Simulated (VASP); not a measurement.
Set up this calculation in VASP 6.6.1, as the native input.

| Item | Value |
| --- | --- |
| Task | single point |
| Functional | PBE |
| Potentials or basis | VASP PAW PBE potentials, release 64 (W_sv, S) |
| Cutoff | 500 eV |
| k mesh | 3 × 3 × 3 |
| Occupations | gaussian, width 0.15 eV |
| Spin | no spin polarisation |
| Dipole correction | no |
| Further INCAR settings | ALGO = Normal; EDIFF = 1e-06; NBANDS = 24 |

The structure of WS3 lies in POSCAR:

```
WS3
1.0
    3.9209636492      0.0000000000      0.0000000000
    0.0000000000      3.9209636492      0.0000000000
    0.0000000000      0.0000000000      3.9209636492
W S
1 3
Direct
    0.0000000000      0.0000000000      0.0000000000
    0.0000000000      0.5000000000      0.5000000000
    0.5000000000      0.5000000000      0.0000000000
    0.5000000000      0.0000000000      0.5000000000
```

The cell was built from a structure type or drawn by symmetry, and may not be a known phase.

These files were run (other wordings do the same):

INCAR

```
PREC = Accurate
ENCUT = 500
EDIFF = 1E-6
ISMEAR = 0
SIGMA = 0.15
LREAL = False
LASPH = True
NELM = 120
ALGO = Normal
ISIF = 2
LWAVE = False
LCHARG = True
GGA = PE
LELF = True
LVHAR = True
NBANDS = 24
GGA_COMPAT = False
```

KPOINTS

```
regular mesh
0
Gamma
  3 3 3
```

Potentials or basis: VASP PAW PBE potentials, release 64 (W_sv, S).

Launch:

```console
$ cat potpaw_PBE.64/W_sv/POTCAR potpaw_PBE.64/S/POTCAR > POTCAR
$ mpirun -np 1 vasp_std > vasp.out
```

Results of the run:

```
Pressure               : 0.1 GPa
Band gap on the k mesh : zero (bands 16 and 17 overlap by 1.20 eV)
```

Caveat: the k points lie up to 0.53 Å⁻¹ apart, too coarse for converged energies and pressures of a metal; spin-orbit coupling is left out, which moves the levels of the heavy elements.

Run time: 15 s on 1 thread of Intel Xeon 8259CL (shared host), peak memory 0.16 GiB.
